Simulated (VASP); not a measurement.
# MoS2 (l.pb): single point with LDA

MoS2 (l.pb), a slab with vacuum:

```
CELL_PARAMETERS angstrom
3.12007 0.00000 0.00000
-1.56004 2.70206 0.00000
0.00000 0.00000 24.83308
ATOMIC_POSITIONS crystal
S 0.66667 0.33333 0.55985
S 0.66667 0.33333 0.68863
Mo 0.33333 0.66667 0.62649
```

* Program: VASP 6.6.1
* Task: single point
* Functional: LDA
* Potentials or basis: VASP PAW LDA potentials, release 64 (S, Mo_sv)
* Cutoff: 400 eV
* k mesh: 12 × 12 × 1
* Occupations: gaussian, width 0.04 eV
* Spin: no spin polarisation
* Dipole correction: yes
* Further INCAR settings: ALGO = Normal; EDIFF = 1e-06; NBANDS = 20; NELMDL = -8

* Largest force: 1.606 eV/Å
* Band gap on the k mesh: 1.74 eV, indirect (least direct gap 1.95 eV)

Forces in eV/Å, atoms in the order of the input:
```
S    0.000  0.000  1.595
S    0.000  0.000  0.011
Mo   0.000  0.000 -1.606
```

Levels at points of the mesh, in eV from the valence-band top:
```csv
k point,band 9,band 10,band 11,band 12,band 13,band 14,band 15,band 16,band 17,band 18
"(0.00, 0.00, 0.00)",-2.45,-2.06,-1.23,-1.23,-0.25,2.81,2.81,3.20,3.20,5.52
"(0.50, 0.00, 0.00)",-4.11,-3.06,-2.06,-0.71,-0.66,2.49,2.89,3.83,4.34,6.17
```

Run time: 40 s on 1 thread of Intel(R) Xeon(R) 6975P-C (Granite Rapids), on a shared host, peak memory 0.22 GiB.
